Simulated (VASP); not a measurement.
# TmI4 (C222) in VASP: a series of runs

Runs on TmI4. Level: PBE. Tasks: single point, relaxation of cell and atoms.

Everything below comes from runs of VASP 6.6.1. Logs are shortened: lines on timing, memory, paths and dates and some standing lists are left out, and cuts for length are marked.

### 1 The cell of the first run

The structure is orthorhombic, space group C222 (No. 21). The conventional cell has a = 7.948 Å, b = 14.092 Å, c = 4.186 Å, α = 90.00°, β = 90.00°, γ = 90.00°. Within 3.9 Å of Tm (site symmetry 222) lie 8 I at 2.92 to 3.69 Å. Within 4.0 Å of I (site symmetry 1) lie 2 Tm at 2.92 to 3.69 Å and 3 I at 3.57 to 3.95 Å.

The cell was generated, and may not be a known phase.

### 2 Single point, PBE

INCAR

```
ALGO     = Normal         # electronic algorithm
EDIFF    = 1E-6           # SCF threshold, eV
ENCUT    = 500            # plane-wave cutoff, eV
GGA      = PE             # functional
GGA_COMPAT= False        
ISIF     = 2              # what is computed and relaxed
ISMEAR   = 0              # smearing method
LASPH    = True           # aspherical terms in the spheres
LCHARG   = True           # write CHGCAR
LELF     = True           # ELF
LMAXMIX  = 6              # l up to which the mixer works
LREAL    = False          # projectors in reciprocal space
LVHAR    = True         
LWAVE    = False          # write WAVECAR
NBANDS   = 26             # bands
NELM     = 200            # most SCF steps
PREC     = Accurate       # precision mode
SIGMA    = 0.1            # smearing width, eV
```

KPOINTS

```
k-points
0
Gamma
  4 4 4
```

POSCAR

```
TmI4
1.0
    0.0000000000      0.0000000000      4.1863565936
   -7.9475477213      0.0000000000      0.0000000000
    3.9737738607     -7.0458660744      0.0000000000
Tm I
1 4
Direct
    0.5000000000      0.5000000000      0.0000000000
    0.1452331212      0.1445899997      0.7615678940
    0.1452331212      0.8554100004      0.2384321060
    0.8547668788      0.3830221056      0.2384321060
    0.8547668788      0.6169778943      0.7615678940
```

Potentials or basis: VASP PAW PBE potentials, release 64 (Tm_3, I), 4f in core.

Command:

```
> cat potpaw_PBE.64/Tm_3/POTCAR potpaw_PBE.64/I/POTCAR > POTCAR
> mpirun -np 1 vasp_std > vasp.out
```

OUTCAR:

```text
EDIFF = 1E-6
   ENCUT = 500
   GGA = PE
   ISIF = 2
   ISMEAR = 0
   LASPH = True
   LREAL = False
   NELM = 200
   PREC = Accurate

 ion  position               nearest neighbor table
   1  0.500  0.500  0.000-   2 2.92   5 2.92   3 2.92   4 2.92
   2  0.145  0.145  0.762-   1 2.92
   3  0.145  0.855  0.238-   1 2.92
   4  0.855  0.383  0.238-   1 2.92
   5  0.855  0.617  0.762-   1 2.92

  LATTYP: Found a base centered orthorhombic cell.
 ALAT       =     7.9475477213
 B/A-ratio  =     1.7730918571
 C/A-ratio  =     0.5267482172

  Lattice vectors:

 A1 = (  -3.9737738607,   7.0458660744,   0.0000000000)
 A2 = (  -3.9737738606,  -7.0458660744,   0.0000000000)
 A3 = (   0.0000000000,   0.0000000000,   4.1863565936)

Analysis of symmetry for initial positions (statically):
=====================================================================
 Subroutine PRICEL returns:
 Original cell was already a primitive cell.

 Routine SETGRP: Setting up the symmetry group for a
 base centered orthorhombic supercell.

 Subroutine GETGRP returns: Found  4 space group operations
 (whereof  4 operations were pure point group operations)
 out of a pool of  8 trial point group operations.

The static configuration has the point symmetry D_2 .

Analysis of symmetry for dynamics (positions and initial velocities):
=====================================================================
 Subroutine PRICEL returns:
 Original cell was already a primitive cell.

 Routine SETGRP: Setting up the symmetry group for a
 base centered orthorhombic supercell.

 Subroutine GETGRP returns: Found  4 space group operations
 (whereof  4 operations were pure point group operations)
 out of a pool of  8 trial point group operations.

The dynamic configuration has the point symmetry D_2 .

 Subroutine INISYM returns: Found  4 space group operations
 (whereof  4 operations are pure point group operations),
 and found     1 'primitive' translations

----------------------------------------------------------------------------------------

                                     Primitive cell

  volume of cell :     234.4249

[... 86 lines left out ...]
   LSORBIT =      F    spin-orbit coupling
   LASPH  =      T    aspherical Exc in radial PAW
   ENCUT  =  500.0 eV  36.75 Ry    6.06 a.u.   7.63 14.49 14.75*2*pi/ulx,y,z
   NELM   =    200;   NELMIN=  2; NELMDL= -5     # of ELM steps
   EDIFF  = 0.1E-05   stopping-criterion for ELM
   LREAL  =      F    real-space projection
   EDIFFG = 0.1E-04   stopping-criterion for IOM
   NSW    =      0    number of steps for IOM
   IBRION =     -1    ionic relax: 0-MD 1-quasi-New 2-CG
   NFREE  =      0    steps in history (QN), initial steepest desc. (CG)
   ISIF   =      2    stress and relaxation
   ISYM   =      2    0-nonsym 1-usesym 2-fastsym
   POTIM  = 0.5000    time-step for ionic-motion
   TEBEG  =    0.0;   TEEND  =   0.0 temperature during run
   PSTRESS=    0.0 pullay stress
   NELECT =      37.0000    total number of electrons
   NUPDOWN=      -1.0000    fix difference up-down
   EMIN   =  10.00;   EMAX   =-10.00  energy-range for DOS
   EFERMI =   0.00;   METHOD = LEGACY
   ISMEAR =     0;   SIGMA  =   0.10  broadening in eV -4-tet -1-fermi 0-gaus
   EFERMI_NEDOS =   21; number of points for ismear=-14 and -15
   IALGO  =     38    algorithm
   IMIX   =      4    mixing-type and parameters
     AMIX     =   0.40;   BMIX     =  1.00
     AMIX_MAG =   1.60;   BMIX_MAG =  1.00
  volume/ion in A,a.u.               =      46.88       316.40
  Fermi-wavevector in a.u.,A,eV,Ry     =   0.884723  1.671885 10.649762  0.782735
  Thomas-Fermi vector in A             =   2.005662
   LORBIT       =      0    0 simple, 1 ext, 2 COOP (PROOUT), +10 PAW based schemes
   GGA     = PE    functional components
   LHFCALC =     F    Hartree Fock is set to
   AEXX    =    0.0000 exact exchange contribution
   IVDW    =     0    specifies the selected vdW correction
   LEPSILON=     F    determine dielectric tensor
   LRPA    =     F    only Hartree local field effects (RPA)
 non-spin polarized calculation
 Gauss-broadening in eV      SIGMA  =   0.10
  energy-cutoff  :      500.00
  volume of cell :      234.42
 maximum number of plane-waves:      5976
 NGX is ok and might be reduce to    32
   NGX = 15   NGY = 29   NGZ = 29

 number of electron      37.0000002 magnetization

 Free energy of the ion-electron system (eV)
  ---------------------------------------------------
  ext. energy  EPLUGINS =         0.00000000
  ---------------------------------------------------
  free energy    TOTEN  =       -14.97428242 eV

  energy without entropy =      -14.95265359  energy(sigma->0) =      -14.96346801

 E-fermi :   1.2771     XC(G=0):  -7.4398

 val. band max:        1.2457809799   @ k =   0.2500   0.2500   0.0000
 cond. band min:       1.3074730439   @ k =   0.0000   0.2500   0.0000
 fundamental gap:      0.0616920640
 Fermi energy:         1.2771147390

 k-point     1 :       0.0000    0.0000    0.0000
  band No.  band energies     occupation
      1     -24.2978      2.00000
      2     -24.2633      2.00000
      3     -24.2326      2.00000
      4     -11.0393      2.00000
      5     -10.4312      2.00000
      6     -10.3260      2.00000
[... 598 lines left out ...]
     25       6.2433      0.00000
     26       6.8195      0.00000

------------------------ aborting loop because EDIFF is reached ----------------------------------------

  FORCE on cell =-STRESS in cart. coord.  units (eV):
  Direction    XX          YY          ZZ          XY          YZ          ZX
  --------------------------------------------------------------------------------------
  -------------------------------------------------------------------------------------
  Total        0.6235692     -0.2462231     -0.0053635      0.0000000      0.0000000      0.0000000
  in kB        4.2617849     -1.6828123     -0.0366570      0.0000000      0.0000000      0.0000000
  external PRESSURE =       0.8474385 kB  Pullay stress =       0.0000000 kB

 VOLUME and BASIS-vectors are now :
 -----------------------------------------------------------------------------
  energy-cutoff  :      500.00
  volume of cell :      234.42
      direct lattice vectors                 reciprocal lattice vectors
     0.000000000  0.000000000  4.186356594     0.000000000  0.000000000  0.238871194
    -7.947547721  0.000000000  0.000000000    -0.125824976 -0.070963597  0.000000000
     3.973773861 -7.045866074  0.000000000     0.000000000 -0.141927194  0.000000000

 POSITION                                       TOTAL-FORCE (eV/Angst)
 -----------------------------------------------------------------------------------
     -3.97377      0.00000      2.09318         0.000000      0.000000      0.000000
      1.87716     -5.36591      0.60800         0.055054      0.026712     -0.024824
     -5.85094     -1.67996      0.60800        -0.055054     -0.026712     -0.024824
     -2.09661     -1.67996      3.57836         0.055054     -0.026712      0.024824
     -1.87716     -5.36591      3.57836        -0.055054      0.026712      0.024824
 -----------------------------------------------------------------------------------
    total drift:                               -0.000000     -0.000000      0.000000

  FREE ENERGIE OF THE ION-ELECTRON SYSTEM (eV)
  ---------------------------------------------------
  free  energy   TOTEN  =       -14.9742824229 eV

  energy  without entropy=      -14.9526535899  energy(sigma->0) =      -14.96346801
```

stdout:

```text
POSCAR found type information on POSCAR TmI
 POSCAR found :  2 types and       5 ions
 scaLAPACK will be used
 LDA part: xc-table for (Slater+PW92), standard interpolation
 POSCAR, INCAR and KPOINTS ok, starting setup
 FFT: planning ... GRIDC
 FFT: planning ... GRID_SOFT
 FFT: planning ... GRID
 WAVECAR not read
 entering main loop
```

It took 2 min on 1 thread of Intel Xeon Platinum 8488C (Sapphire Rapids), shared host; peak memory 0.38 GiB.

What came out:

```
Free energy            : -14.9743 eV
Pressure               : 0.1 GPa
Largest force          : 0.066 eV/Å
Band gap on the k mesh : zero (an odd number of electrons rules out a gap without spin polarisation)
```

Forces in eV/Å, atoms in the order of the input:
```
Tm   0.000  0.000  0.000
I    0.055  0.027 -0.025
I   -0.055 -0.027 -0.025
I    0.055 -0.027  0.025
I   -0.055  0.027  0.025
```

Caveat: the k points lie up to 0.38 Å⁻¹ apart, too coarse for converged energies and pressures of a metal; spin-orbit coupling is left out, which moves the levels of the heavy elements; this functional lacks dispersion, which binds layers or chains, so the pressure and a relaxed spacing across them are unreliable; the 4f electrons are frozen in the core, so they carry no moment and show no levels; an odd number of electrons without spin polarisation forces a metal; a magnetic or distorted state may lie lower; the run has no spin polarisation. Spin polarisation is off, so any magnetic state and its effect on volume and gap are missing.

### 3 Single point, PBE

This run uses another cell than the first one, of 54.91 Å³/atom.

INCAR

```
PREC     = Accurate       # precision mode
ENCUT    = 500            # plane-wave cutoff, eV
EDIFF    = 1E-6           # SCF threshold, eV
ISMEAR   = 0              # smearing method
SIGMA    = 0.1            # smearing width, eV
LREAL    = False          # projectors in reciprocal space
LASPH    = True           # aspherical terms in the spheres
NELM     = 200            # most SCF steps
ALGO     = Normal         # electronic algorithm
ISIF     = 2              # what is computed and relaxed
LWAVE    = False          # write WAVECAR
LCHARG   = False          # write CHGCAR
GGA      = PE             # functional
NBANDS   = 26             # bands
GGA_COMPAT= False        
LMAXMIX  = 6              # l up to which the mixer works
```

KPOINTS

```
regular mesh
0
Gamma
  4 4 4
```

POSCAR

```
TmI4
1.0
    3.9389114271     -6.6671569956      0.0000000000
    3.9389114271      6.6671569956      0.0000000000
    0.0000000000      0.0000000000      5.2277176704
Tm I
1 4
Direct
    0.5000000000      0.5000000000      0.5000000000
    0.6180631733      0.8535048450      0.2043977829
    0.3819368267      0.1464951550      0.2043977829
    0.8535048450      0.6180631733      0.7956022171
    0.1464951550      0.3819368267      0.7956022171
```

Potentials or basis: VASP PAW PBE potentials, release 64 (Tm_3, I), 4f in core.

Command:

```
> cat potpaw_PBE.64/Tm_3/POTCAR potpaw_PBE.64/I/POTCAR > POTCAR
> mpirun -np 1 vasp_std > vasp.out
```

Wall time 1.8 min (1 thread of Intel Xeon Platinum 8488C (Sapphire Rapids), shared host); peak memory 0.42 GiB.

Results (log left out):

| Property | Result |
| --- | --- |
| Free energy | -14.7679 eV |
| Pressure | 0.0 GPa |
| Largest force | 0.107 eV/Å |
| Band gap on the k mesh | zero (an odd number of electrons rules out a gap without spin polarisation) |

Forces in eV/Å, atoms in the order of the input:
```
Tm   0.000  0.000  0.000
I   -0.035 -0.100 -0.016
I    0.035  0.100 -0.016
I   -0.035  0.100  0.016
I    0.035 -0.100  0.016
```

Stress tensor (GPa, compression positive):
```
-0.16  0.00  0.00
 0.00  0.54  0.00
 0.00  0.00 -0.39
```

Levels at points of the mesh, in eV from the Fermi level:
| k point | band 16 | band 17 | band 18 | band 19 | band 20 | band 21 |
| --- | --- | --- | --- | --- | --- | --- |
| (0.00, 0.00, 0.00) | -1.00 | -0.71 | -0.43 | -0.07 | 3.12 | 3.29 |
| (0.50, 0.00, 0.00) | -1.00 | -0.59 | -0.36 | -0.26 | 3.21 | 3.39 |
| (0.50, 0.50, 0.00) | -1.08 | -0.80 | -0.49 | 0.34 | 3.21 | 3.36 |
| (0.00, 0.00, 0.50) | -1.47 | -1.13 | -0.43 | 0.30 | 3.36 | 3.41 |
| (0.50, 0.00, 0.50) | -0.99 | -0.61 | -0.40 | -0.18 | 3.40 | 3.53 |
| (0.50, 0.50, 0.50) | -1.05 | -0.68 | -0.66 | -0.14 | 3.43 | 3.76 |

Caveat: spin-orbit coupling is left out, which moves the levels of the heavy elements; the 4f electrons are frozen in the core, so they carry no moment and show no levels; an odd number of electrons without spin polarisation forces a metal; a magnetic or distorted state may lie lower; the run has no spin polarisation. Spin polarisation is off, so any magnetic state and its effect on volume and gap are missing.

### 4 Relaxation of cell and atoms, PBE

This run uses another cell than the first one, of 49.07 Å³/atom.

INCAR

```
PREC = Accurate
ENCUT = 500
EDIFF = 1E-7
ISMEAR = 0
SIGMA = 0.2
LREAL = False
LASPH = True
NELM = 200
ALGO = Normal
ISIF = 3
LWAVE = False
LCHARG = False
GGA = PE
IBRION = 2
NSW = 36
EDIFFG = -0.08
GGA_COMPAT = False
NELMIN = 4
LMAXMIX = 6
```

KPOINTS

```
Automatic mesh
0
Gamma
  3 3 3
```

POSCAR

```
TmI4
1.0
    4.5487588200     -5.1254505900      0.0000000000
    4.5487588200      5.1254505900      0.0000000000
    0.0000000000      0.0000000000      5.2614782000
Tm I
1 4
Direct
    0.5000000000      0.5000000000      0.5000000000
    0.8861020700      0.2420785100      0.2233331900
    0.1138979300      0.7579214900      0.2233331900
    0.7579214900      0.1138979300      0.7766668100
    0.2420785100      0.8861020700      0.7766668100
```

Command:

```
> cat potpaw_PBE.64/Tm_3/POTCAR potpaw_PBE.64/I/POTCAR > POTCAR
> mpirun -np 1 vasp_std > vasp.out
```

Wall time 11 min (1 thread of AMD EPYC 9R45 (Zen 5), shared host); peak memory 0.31 GiB.

Results (log left out):

| Item | Value |
| --- | --- |
| Free energy | -14.7153 eV |
| Relaxed volume | 65.79 Å³/atom |
| Relaxed cell | a = 7.552 Å, b = 7.552 Å, c = 7.629 Å, α = 90.00°, β = 90.00°, γ = 49.11° |
| Space group after relaxing (to 0.1 Å) | C222 (No. 21) |
| Energy gained by relaxing | 1449.8 meV/atom |
| Ionic steps | 28 |
| Pressure after relaxing | 0.0 GPa |
| Largest force after relaxing | 0.075 eV/Å |
| Band gap on the k mesh | zero (an odd number of electrons rules out a gap without spin polarisation) |

Forces in eV/Å, atoms in the order of the input:
```
Tm   0.000  0.000  0.000
I   -0.058 -0.002 -0.047
I    0.058  0.002 -0.047
I    0.058 -0.002  0.047
I   -0.058  0.002  0.047
```

Stress tensor (GPa, compression positive):
```
-0.01  0.00  0.00
 0.00 -0.19  0.00
 0.00  0.00  0.08
```

The path:
```csv
step,energy change (eV),largest force (eV/Å),pressure (GPa),volume (Å³)
1,0.0000,2.6936,3.96,245.34
2,-2.1930,1.0746,-1.93,288.19
3,-2.4468,1.1632,-2.46,300.15
4,-2.8336,1.2614,-2.90,323.89
5,-5.9036,1.0827,-0.28,286.36
6,-6.0986,0.9645,1.14,277.07
7,-6.1020,0.9527,1.79,273.45
8,-6.5871,0.5315,1.27,295.90
9,-6.9175,0.3799,0.88,328.66
10,-7.0021,0.3286,0.21,391.01
11,-7.0605,0.2119,-0.34,402.77
12,-7.0628,0.2440,-0.45,405.47
13,-7.0982,0.1945,-0.38,402.55
14,-7.1593,0.1045,-0.22,394.37
15,-7.1924,0.1006,-0.04,375.26
16,-7.1926,0.0995,-0.04,376.22
17,-7.1967,0.0856,-0.07,374.29
18,-7.2079,0.0500,-0.14,368.54
19,-7.2246,0.0695,-0.29,357.20
20,-7.2238,0.2605,-0.51,335.20
21,-7.2314,0.1271,-0.37,348.75
22,-7.2335,0.1195,-0.35,347.34
23,-7.2390,0.0986,-0.29,343.16
24,-7.2464,0.0718,-0.16,334.88
25,-7.2423,0.1319,0.17,318.71
26,-7.2482,0.0752,-0.06,329.65
27,-7.2483,0.0773,-0.05,328.95
28,-7.2492,0.0746,-0.04,328.96
```

Final structure:
```
CELL_PARAMETERS angstrom
6.86905 -3.13857 0.00000
6.86905 3.13857 0.00000
0.00000 0.00000 7.62926
ATOMIC_POSITIONS crystal
Tm 0.50000 0.50000 0.50000
I 0.88843 0.34530 0.28570
I 0.11157 0.65470 0.28570
I 0.65470 0.11157 0.71430
I 0.34530 0.88843 0.71430
```

Levels at points of the mesh, in eV from the Fermi level:
| k point | band 15 | band 16 | band 17 | band 18 | band 19 | band 20 | band 21 | band 22 |
| --- | --- | --- | --- | --- | --- | --- | --- | --- |
| (0.00, 0.00, 0.00) | -0.71 | -0.46 | -0.31 | -0.16 | 0.18 | 3.72 | 3.93 | 4.20 |

Caveat: the k points lie up to 0.37 Å⁻¹ apart in the final cell, too coarse for converged energies and pressures of a metal; the volume moved by over 15 % at a fixed basis, so the end points are rough; spin-orbit coupling is left out, which moves the levels of the heavy elements; this functional lacks dispersion, which binds layers or chains, so the pressure and a relaxed spacing across them are unreliable; the 4f electrons are frozen in the core, so they carry no moment and show no levels; an odd number of electrons without spin polarisation forces a metal; a magnetic or distorted state may lie lower; the run has no spin polarisation; the relaxation stopped at a loose force limit of 0.08 eV/Å, so its end isn't a converged minimum.

### 5 The runs side by side

```csv
task,cell,k mesh,smearing,gap on the mesh (eV),pressure (GPa),largest force (eV/Å)
single point,"a = 4.186, b = 7.948, c = 8.089 Å, angles 119.4, 90.0, 90.0°, 5 atoms, atomic positions A",4 × 4 × 4,gaussian 0.1 eV,none,0.1,0.07
single point,"a = 7.744, b = 7.744, c = 5.228 Å, angles 90.0, 90.0, 118.9°, 5 atoms, atomic positions B",4 × 4 × 4,gaussian 0.1 eV,none,0.0,0.11
relaxation of cell and atoms,"relaxed from a = 6.853, b = 6.853, c = 5.261 Å, angles 90.0, 90.0, 96.8°, 5 atoms, atomic positions C",3 × 3 × 3,gaussian 0.2 eV,none,0.0,0.07
```

Alike in all rows: level PBE; potentials or basis VASP PAW PBE potentials, release 64 (Tm_3, I), 4f in core; no spin polarisation; cutoff (eV) 500.

Caveats: some runs use coarse meshes; spin-orbit coupling is left out, which moves the levels of the heavy elements; the 4f electrons are frozen in the core, so they carry no moment and show no levels; an odd number of electrons without spin polarisation forces a metal; a magnetic or distorted state may lie lower; the run has no spin polarisation; this functional lacks dispersion, which binds layers or chains, so the pressure and a relaxed spacing across them are unreliable (at least some runs); the volume moved by over 15 % at a fixed basis, so the end points are rough (at least some runs).

Absolute energies hang on the potentials; compare differences alone.

The gap in the log of VASP goes by the Fermi energy; the results here count the filled bands.